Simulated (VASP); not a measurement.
# MgSi11N15 (a cell with a defect) in VASP: further runs, part 2 of 2

VASP 6.6.1.

### 3 Single point, PBE

The input, INCAR:

```
  ALGO = Normal
  EDIFF = 1E-6
  ENCUT = 520
  GGA = PE
  GGA_COMPAT = F
  ISIF = 2
  ISMEAR = -1
  LASPH = T
  LCHARG = F
  LREAL = F
  LWAVE = F
  NBANDS = 80
  NELECT = 120.0
  NELM = 120
  PREC = Accurate
  SIGMA = 0.01
```

The input, KPOINTS:

```
Automatic mesh
0
Gamma
  1 1 1
  0.25 0.25 0.25
```

The input, POSCAR:

```
MgSi11N15
1.0
    7.6633883300      0.0000000000      0.0000000000
   -3.8316941700      6.6366889800      0.0000000000
    0.0000000000      0.0000000000      5.8522780000
Si N Mg
11 15 1
Direct
    0.2514810187      0.8386811581      0.3709786172
    0.3927226724      0.2385846323      0.1275465725
    0.8282010816      0.5906782752      0.1271363049
    0.1695037856      0.4112213196      0.3657828627
    0.5851090909      0.7515514159      0.3667845239
    0.7623352095      0.1764182416      0.1266428218
    0.2508794294      0.8382940675      0.8772905183
    0.9067859201      0.7147187422      0.6256744809
    0.1711611971      0.4116564763      0.8831508004
    0.5843488266      0.7514263536      0.8811825071
    0.8054453555      0.1248068129      0.6247946526
    0.3346129535      0.6681128215      0.3694340905
    0.6588346862      0.3322473008      0.1359509921
    0.9830672751      0.6874617771      0.3667477861
    0.3215582169      0.9809930855      0.1241718182
    0.6720334160      0.6944565300      0.1239155078
    0.3115673674      0.3046095736      0.3581020929
    0.0162089422      0.3516967583      0.1235617994
    0.7074994983      0.0197300190      0.3702201092
    0.3342962094      0.6683478785      0.8731099240
    0.9812709951      0.6854220551      0.8848983251
    0.3005355696      0.9602446369      0.6244901558
    0.6778150191      0.7007839322      0.6243930996
    0.3211453460      0.3130478174      0.8952530963
    0.0233428509      0.3413965920      0.6251346911
    0.7045759990      0.0216879231      0.8792000312
    0.4142914739      0.2510334604      0.6253751103
```

Potentials or basis: VASP PAW PBE potentials, release 64 (Si, N, Mg).

Run with:

```
cat potpaw_PBE.64/Si/POTCAR potpaw_PBE.64/N/POTCAR potpaw_PBE.64/Mg/POTCAR > POTCAR
mpirun -np 1 vasp_std > vasp.out
```

OUTCAR:

```text
EDIFF = 1E-6
   ENCUT = 520
   GGA = PE
   ISIF = 2
   ISMEAR = -1
   LASPH = T
   LREAL = F
   NELECT = 120.0
   NELM = 120
   PREC = Accurate

 ion  position               nearest neighbor table
   1  0.251  0.839  0.371-  22 1.69  12 1.72  15 1.73  14 1.79   8 2.76   7 2.89   5 2.95   7 2.96
                             4 3.01   2 3.05  27 3.13
   2  0.393  0.239  0.128-  17 1.67  24 1.67  15 1.77  13 1.79  27 2.92  27 2.94   4 2.98   9 2.99
                             1 3.05   7 3.07   3 3.07   6 3.10
   3  0.828  0.591  0.127-  16 1.74  13 1.74  14 1.74  21 1.75   6 2.95   8 3.03   5 3.04   8 3.05
                            10 3.06   2 3.07
[... 713 lines left out ...]
  Total        2.3890280      2.6570974      2.3106307     -4.9462604      0.0614669      0.2579471
  in kB       12.8598104     14.3027917     12.4378087    -26.6250429      0.3308679      1.3884938
  external PRESSURE =      13.2001369 kB  Pullay stress =       0.0000000 kB

 VOLUME and BASIS-vectors are now :
 -----------------------------------------------------------------------------
  energy-cutoff  :      520.00
  volume of cell :      297.64
      direct lattice vectors                 reciprocal lattice vectors
     7.663388330  0.000000000  0.000000000     0.130490582  0.075338772  0.000000000
    -3.831694170  6.636688980  0.000000000     0.000000000  0.150677545  0.000000000
     0.000000000  0.000000000  5.852278000     0.000000000  0.000000000  0.170873632

 POSITION                                       TOTAL-FORCE (eV/Angst)
 -----------------------------------------------------------------------------------
     -1.28637      5.56607      2.17107        -0.129854     -0.135521     -0.007162
      2.09540      1.58341      0.74644        -0.098973      0.088895     -0.049724
      4.08353      3.92015      0.74404        -0.100859     -0.069321     -0.054040
     -0.27670      2.72915      2.14066         0.093027      0.025099     -0.010397
      1.60420      4.98781      2.14652         0.002103     -0.068766      0.038974
      5.16609      1.17083      0.74115         0.078524      0.162836     -0.101314
[... 19 lines left out ...]
      5.31634      0.14394      5.14532        -0.063749      0.010774      0.058873
      2.21299      1.66603      3.65987         0.188067      0.095806      0.007928
 -----------------------------------------------------------------------------------
    total drift:                               -0.000004      0.000174      0.000144

  FREE ENERGIE OF THE ION-ELECTRON SYSTEM (eV)
  ---------------------------------------------------
  free  energy   TOTEN  =      -218.1020852717 eV

  energy  without entropy=     -218.1020852717  energy(sigma->0) =     -218.10208527
```

OSZICAR:

```text
N       E                     dE             d eps       ncg     rms          rms(c)
DAV:   1     0.579712514803E+03    0.57971E+03   -0.58876E+04   960   0.138E+03
DAV:   2    -0.197848961626E+03   -0.77756E+03   -0.75111E+03  1192   0.293E+02
DAV:   3    -0.251479219036E+03   -0.53630E+02   -0.53293E+02  1152   0.818E+01
DAV:   4    -0.252543854656E+03   -0.10646E+01   -0.10604E+01  1248   0.120E+01
DAV:   5    -0.252569548845E+03   -0.25694E-01   -0.25663E-01  1184   0.179E+00    0.407E+01
DAV:   6    -0.218651739649E+03    0.33918E+02   -0.12501E+02  1112   0.344E+01    0.181E+01
DAV:   7    -0.218346013831E+03    0.30573E+00   -0.81767E+00  1232   0.990E+00    0.885E+00
DAV:   8    -0.218137600673E+03    0.20841E+00   -0.88162E-01  1160   0.347E+00    0.372E+00
DAV:   9    -0.218094695045E+03    0.42906E-01   -0.15441E-01  1240   0.174E+00    0.619E-01
DAV:  10    -0.218099714661E+03   -0.50196E-02   -0.39337E-02  1160   0.730E-01    0.438E-01
DAV:  11    -0.218100828727E+03   -0.11141E-02   -0.39636E-03  1144   0.274E-01    0.274E-01
DAV:  12    -0.218101903947E+03   -0.10752E-02   -0.19569E-03  1056   0.166E-01    0.535E-02
DAV:  13    -0.218102064695E+03   -0.16075E-03   -0.24102E-04  1152   0.621E-02    0.374E-02
DAV:  14    -0.218102072917E+03   -0.82222E-05   -0.57459E-05  1256   0.307E-02    0.171E-02
DAV:  15    -0.218102081687E+03   -0.87705E-05   -0.25434E-05  1112   0.204E-02    0.630E-03
DAV:  16    -0.218102084350E+03   -0.26628E-05   -0.36222E-06  1080   0.857E-03    0.433E-03
DAV:  17    -0.218102085272E+03   -0.92144E-06   -0.11198E-06   720   0.420E-03
   1 F= -.21810209E+03 E0= -.21810209E+03  d E =-.784241E-11
```

stdout:

```text
POSCAR found type information on POSCAR SiN Mg
 POSCAR found :  3 types and      27 ions
 scaLAPACK will be used
 -----------------------------------------------------------------------------
|                                                                             |
|                                                                             |
|     You have a (more or less) 'large supercell' and for larger cells it     |
|     might be more efficient to use real-space projection operators.         |
|     Therefore, try LREAL= Auto in the INCAR file.                           |
|     Mind: For very accurate calculation, you might also keep the            |
|     reciprocal projection scheme (i.e. LREAL=.FALSE.).                      |
|                                                                             |
 -----------------------------------------------------------------------------

 LDA part: xc-table for (Slater+PW92), standard interpolation
 POSCAR, INCAR and KPOINTS ok, starting setup
 FFT: planning ... GRIDC
 FFT: planning ... GRID_SOFT
 FFT: planning ... GRID
 WAVECAR not read
 entering main loop
 the old and the new charge density differ
 old charge density:   121.00000 new  120.00000
    0.407E+01
```

Run time: 6.7 min. Hardware: 1 thread of Intel Xeon (Emerald Rapids), shared host; peak memory 0.46 GiB.

Results:

```yaml
Free_energy: -218.1021 eV
Largest_force: 0.567 eV/Å
```

Forces on the atoms (eV/Å):
```
Si  -0.130 -0.136 -0.007
Si  -0.099  0.089 -0.050
Si  -0.101 -0.069 -0.054
Si   0.093  0.025 -0.010
Si   0.002 -0.069  0.039
Si   0.079  0.163 -0.101
Si  -0.135 -0.140  0.095
Si   0.105  0.184  0.009
Si   0.116  0.000  0.001
Si   0.023 -0.010 -0.002
Si   0.348  0.106  0.060
N   -0.024 -0.022  0.067
N    0.096  0.101 -0.142
N   -0.012 -0.054  0.039
N   -0.006 -0.144 -0.023
N    0.008  0.090  0.042
N    0.153  0.061 -0.086
N   -0.068 -0.173  0.053
N   -0.163  0.154  0.005
N   -0.044 -0.010  0.095
N    0.062  0.000 -0.098
N   -0.485 -0.293 -0.004
N   -0.071  0.150 -0.003
N    0.097 -0.009  0.030
N    0.032 -0.101 -0.021
N   -0.064  0.011  0.059
Mg   0.188  0.096  0.008
```

Caveat: the cell carries a net charge on a neutralising background, which shifts energy and pressure; the cell is charged against a uniform background, so pressure and absolute levels hang on convention.

### 4 Single point, PBE

The input, INCAR:

```
SYSTEM = MgSi11N15
PREC     = Accurate       ! precision mode
ENCUT    = 520            ! plane-wave cutoff, eV
EDIFF    = 1E-6           ! SCF threshold, eV
ISMEAR   = -1             ! smearing method
SIGMA    = 0.01           ! smearing width, eV
LREAL    = .FALSE.        ! projectors in reciprocal space
LASPH    = .TRUE.         ! aspherical terms in the spheres
NELM     = 120            ! most SCF steps
ALGO     = Normal         ! electronic algorithm
ISIF     = 2              ! what is computed and relaxed
LWAVE    = .FALSE.        ! write WAVECAR
LCHARG   = .FALSE.        ! write CHGCAR
GGA      = PE             ! functional
NBANDS   = 80             ! bands
NELECT   = 120.0        
GGA_COMPAT= .FALSE.
```

KPOINTS is that of step 3.

The input, POSCAR:

```
MgSi11N15
1.0
    7.6633883300      0.0000000000      0.0000000000
   -3.8316941700      6.6366889800      0.0000000000
    0.0000000000      0.0000000000      5.8522780000
Si N Mg
11 15 1
Direct
    0.2207388464      0.8104782096      0.3620476431
    0.3959639133      0.2308298522      0.1262209969
    0.8069994151      0.5831112221      0.1262982307
    0.1761233961      0.3961105819      0.3703241839
    0.5837366775      0.7677840319      0.3640604880
    0.7651969735      0.1836101831      0.1256624489
    0.2207083448      0.8103055149      0.8876590649
    0.9357943166      0.7459225830      0.6256101727
    0.1772215738      0.3962846988      0.8784096771
    0.5840013866      0.7685886044      0.8846679451
    0.8091248038      0.0884926682      0.6247139621
    0.3277565151      0.6602964037      0.3787455162
    0.6552347490      0.3281938568      0.1299407153
    0.9572957033      0.6592674041      0.3644250348
    0.2983613065      0.9653416027      0.1250437699
    0.6704610656      0.7073540244      0.1243654915
    0.3401717932      0.3135918890      0.3639365216
    0.0250480755      0.3290974965      0.1237960715
    0.6844298467      0.0306681233      0.3692780209
    0.3279875168      0.6603635942      0.8654181405
    0.9566941470      0.6593123829      0.8873206517
    0.2126083111      0.9178116819      0.6252798236
    0.7231749594      0.7814796407      0.6248211894
    0.3437978284      0.3163595182      0.8878215567
    0.0286637557      0.3096050815      0.6249062101
    0.6833659978      0.0319643791      0.8798938173
    0.4182313889      0.2174854236      0.6254185562
```

Run with:

```
cat potpaw_PBE.64/Si/POTCAR potpaw_PBE.64/N/POTCAR potpaw_PBE.64/Mg/POTCAR > POTCAR
mpirun -np 1 vasp_std > vasp.out
```

Wall time 7.6 min (1 thread of Intel Xeon 8481C, shared host); peak memory 0.46 GiB.

Results (log left out):

```yaml
Free_energy: -218.9417 eV
Largest_force: 0.164 eV/Å
```

Forces on the atoms (eV/Å):
```
Si  -0.076 -0.041  0.060
Si  -0.070  0.107 -0.038
Si  -0.040 -0.057 -0.052
Si   0.001  0.028  0.002
Si   0.054 -0.044  0.011
Si   0.073  0.056 -0.088
Si  -0.045 -0.075  0.009
Si   0.048 -0.047  0.013
Si   0.028  0.031 -0.007
Si   0.022 -0.087  0.022
Si   0.042  0.099  0.038
N   -0.036 -0.036  0.065
N    0.076  0.078 -0.061
N   -0.011  0.068  0.047
N    0.013 -0.079 -0.026
N    0.017  0.010  0.027
N    0.057  0.001 -0.085
N   -0.103 -0.088  0.060
N   -0.031  0.088 -0.059
N   -0.041  0.013  0.077
N    0.057  0.069 -0.109
N    0.072  0.065 -0.020
N   -0.081  0.009  0.010
N    0.005 -0.036  0.046
N   -0.007 -0.162 -0.026
N    0.015  0.038  0.074
Mg  -0.040 -0.008  0.010
```

Levels at points of the mesh, in eV from the Fermi level:
```
           k point  band 57  band 58  band 59  band 60  band 61  band 62  band 63  band 64
(0.25, 0.25, 0.25)    -1.02    -0.87    -0.44    -0.28     3.37     3.62     4.36     4.69
```

Caveat: the cell carries a net charge on a neutralising background, which shifts energy and pressure; the cell is charged against a uniform background, so pressure and absolute levels hang on convention.

### 5 Single point, PBEsol

The input, INCAR:

```
SYSTEM = MgSi11N15
ALGO     = Normal         ! electronic algorithm
EDIFF    = 1E-6           ! SCF threshold, eV
ENCUT    = 520            ! plane-wave cutoff, eV
GGA      = PS             ! functional
GGA_COMPAT= .FALSE.      
ISIF     = 2              ! what is computed and relaxed
ISMEAR   = -1             ! smearing method
LASPH    = .TRUE.         ! aspherical terms in the spheres
LCHARG   = .TRUE.         ! write CHGCAR
LELF     = .TRUE.         ! ELF
LREAL    = .FALSE.        ! projectors in reciprocal space
LVHAR    = .TRUE.       
LWAVE    = .FALSE.        ! write WAVECAR
NBANDS   = 80             ! bands
NELECT   = 120.0        
NELM     = 120            ! most SCF steps
PREC     = Accurate       ! precision mode
SIGMA    = 0.01           ! smearing width, eV
```

KPOINTS is that of step 4.

The input, POSCAR:

```
MgSi11N15
1.0
    7.6633883300      0.0000000000      0.0000000000
   -3.8316941700      6.6366889800      0.0000000000
    0.0000000000      0.0000000000      5.8522780000
Si N Mg
11 15 1
Direct
    0.2389315300      0.8308517100      0.3706235100
    0.4041363500      0.2413123500      0.1244218900
    0.8314361400      0.6107293200      0.1297954000
    0.1801121700      0.4114121400      0.3681137600
    0.6002835200      0.7786704700      0.3751279200
    0.7707535800      0.1859202700      0.1276993800
    0.2375276100      0.8279152900      0.8816924800
    0.8349300300      0.6083737600      0.6279019500
    0.1816673300      0.4106904500      0.8781216700
    0.6009372400      0.7789594300      0.8756884100
    0.7873288300      0.1833311300      0.6267361100
    0.3390185800      0.6749537200      0.3691446200
    0.6698190800      0.3482878400      0.1350578800
    0.9788699600      0.6926883200      0.3785394200
    0.3150045400      0.9812392800      0.1241668200
    0.6771961000      0.7148961000      0.1254860800
    0.3288282100      0.3095869900      0.3588672300
    0.0291304600      0.3514013000      0.1226748600
    0.7017891500      0.0392464800      0.3777861600
    0.3394761900      0.6746316900      0.8730884900
    0.9779157300      0.6918924900      0.8786618200
    0.7070301400      1.3528716700      0.6271464800
    0.6744518800      0.7089007800      0.6256802500
    0.3297231300      0.3093197100      0.8898226500
    0.0470218300      0.3306458700      0.6228147000
    0.7027743700      0.0400892300      0.8762307100
    0.4097457600      0.2192876300      0.6243434500
```

Run with:

```
cat potpaw_PBE.64/Si/POTCAR potpaw_PBE.64/N/POTCAR potpaw_PBE.64/Mg/POTCAR > POTCAR
mpirun -np 1 vasp_std > vasp.out
```

Run time: 7.8 min. Hardware: 1 thread of Intel Xeon (Emerald Rapids), shared host; peak memory 0.46 GiB.

The run converged. Its results:

* Free energy: -227.1152 eV
* Largest force: 0.290 eV/Å

Forces on the atoms (eV/Å):
```
Si   0.000 -0.221 -0.158
Si   0.131  0.194  0.152
Si  -0.008 -0.139 -0.159
Si   0.009  0.012 -0.005
Si   0.060 -0.120  0.057
Si   0.074  0.142 -0.096
Si  -0.063 -0.108  0.112
Si  -0.055 -0.135  0.045
Si  -0.275  0.023 -0.088
Si   0.038 -0.046 -0.036
Si   0.009  0.136 -0.026
N   -0.079  0.058  0.153
N   -0.025  0.052 -0.268
N    0.171  0.137  0.037
N   -0.074 -0.154  0.092
N   -0.079 -0.008  0.069
N    0.014 -0.026 -0.088
N   -0.066 -0.062  0.075
N    0.005  0.065 -0.032
N   -0.036 -0.017  0.065
N    0.083  0.006 -0.160
N   -0.009  0.047  0.048
N    0.023  0.046 -0.022
N    0.161 -0.032  0.088
N   -0.032 -0.049  0.176
N   -0.038  0.036  0.020
Mg   0.061  0.163 -0.051
```

Levels at points of the mesh, in eV from the Fermi level:
| k point | band 56 | band 57 | band 58 | band 59 | band 60 | band 61 | band 62 | band 63 | band 64 | band 65 |
| --- | --- | --- | --- | --- | --- | --- | --- | --- | --- | --- |
| (0.25, 0.25, 0.25) | -0.72 | -0.62 | -0.40 | -0.26 | -0.06 | 0.08 | 2.76 | 4.61 | 5.29 | 5.54 |

Caveat: the cell carries a net charge on a neutralising background, which shifts energy and pressure; the cell is charged against a uniform background, so pressure and absolute levels hang on convention; the PAW data sets were made with another functional, which shifts forces and pressure a little.

### 6 Single point, PBE

The input, INCAR:

```
PREC     = Accurate       # precision mode
ENCUT    = 520            # plane-wave cutoff, eV
EDIFF    = 1E-6           # SCF threshold, eV
ISMEAR   = -1             # smearing method
SIGMA    = 0.01           # smearing width, eV
LREAL    = F              # projectors in reciprocal space
LASPH    = T              # aspherical terms in the spheres
NELM     = 120            # most SCF steps
ALGO     = Normal         # electronic algorithm
ISIF     = 2              # what is computed and relaxed
LWAVE    = F              # write WAVECAR
LCHARG   = F              # write CHGCAR
GGA      = PE             # functional
NELECT   = 120.0        
NBANDS   = 80             # bands
GGA_COMPAT= F
```

KPOINTS is that of step 5.

The input, POSCAR:

```
MgSi11N15
1.0
    7.6633883300      0.0000000000      0.0000000000
   -3.8316941700      6.6366889800      0.0000000000
    0.0000000000      0.0000000000      5.8522780000
Si N Mg
11 15 1
Direct
    0.2820386760      0.8625171403      0.3764255560
    0.3962655997      0.2496342687      0.1293014447
    0.8448640340      0.5964242127      0.1289672158
    0.1609068771      0.4175747889      0.3691892285
    0.5925338883      0.7514123406      0.3661555381
    0.7661164189      0.1724674764      0.1261527562
    0.2788093148      0.8605762628      0.8711602559
    0.8835518406      0.6790251907      0.6266245383
    0.1613887229      0.4171931227      0.8814747010
    0.5910176552      0.7516217823      0.8823849448
    0.7624011267      0.1318387833      0.6224711130
    0.3405120389      0.6748080275      0.3740839037
    0.6641868688      0.3360348823      0.1366290186
    1.0025802307      0.7123996641      0.3769508215
    0.3318486015      0.9927759188      0.1230117571
    0.6700180783      0.6819731968      0.1241044940
    0.2955103655      0.3023839155      0.3533854680
    0.0134882894      0.3719657509      0.1245815732
    0.7306956012      0.0169536346      0.3633041698
    0.3388907750      0.6744858790      0.8704166138
    0.9988781302      0.7079706483      0.8777002733
    0.4371045246      1.0329357034      0.6156701715
    0.6641689586      0.6792195647      0.6250800116
    0.3035576664      0.3095926306      0.9029246389
    0.0056761286      0.3430407854      0.6256153587
    0.7221413918      0.0190706541      0.8840731763
    0.3732140862      0.2430116892      0.6279211275
```

Potentials or basis: VASP PAW PBE potentials, release 64 (Si, N, Mg).

Run with:

```
cat potpaw_PBE.64/Si/POTCAR potpaw_PBE.64/N/POTCAR potpaw_PBE.64/Mg/POTCAR > POTCAR
mpirun -np 1 vasp_std > vasp.out
```

Wall time 6.8 min (1 thread of Intel Xeon 8481C, shared host); peak memory 0.47 GiB.

Results (log left out):

```yaml
Free_energy: -216.2094 eV
Largest_force: 3.497 eV/Å
```

Forces on the atoms (eV/Å):
```
Si   0.328  0.305  0.054
Si  -0.204  0.185 -0.044
Si   0.199  0.145 -0.067
Si  -0.057  0.057 -0.017
Si  -0.018 -0.173 -0.005
Si   0.055  0.178 -0.076
Si   0.432  0.384 -0.178
Si   0.251  0.552 -0.009
Si  -0.027  0.067 -0.009
Si   0.005 -0.105  0.067
Si   0.013 -0.159  0.108
N    0.006 -0.088  0.010
N    0.104  0.281 -0.129
N    0.175  0.290  0.105
N    0.178 -0.001 -0.057
N    0.130  0.131 -0.006
N    0.027 -0.027 -0.124
N   -0.215 -0.060  0.041
N   -0.288  0.128 -0.077
N    0.037 -0.036  0.042
N    0.289  0.436 -0.230
N   -1.390 -3.179  0.436
N    0.038  0.012 -0.028
N   -0.075 -0.044  0.073
N   -0.363 -0.058 -0.041
N    0.017 -0.043  0.217
Mg   0.356  0.823 -0.055
```

Levels at points of the mesh, in eV from the Fermi level:
```tsv
k point	band 57	band 58	band 59	band 60	band 61	band 62	band 63	band 64
(0.25, 0.25, 0.25)	-0.81	-0.59	-0.41	-0.35	1.88	2.84	3.81	4.48
```

Caveat: the cell carries a net charge on a neutralising background, which shifts energy and pressure; the cell is charged against a uniform background, so pressure and absolute levels hang on convention.
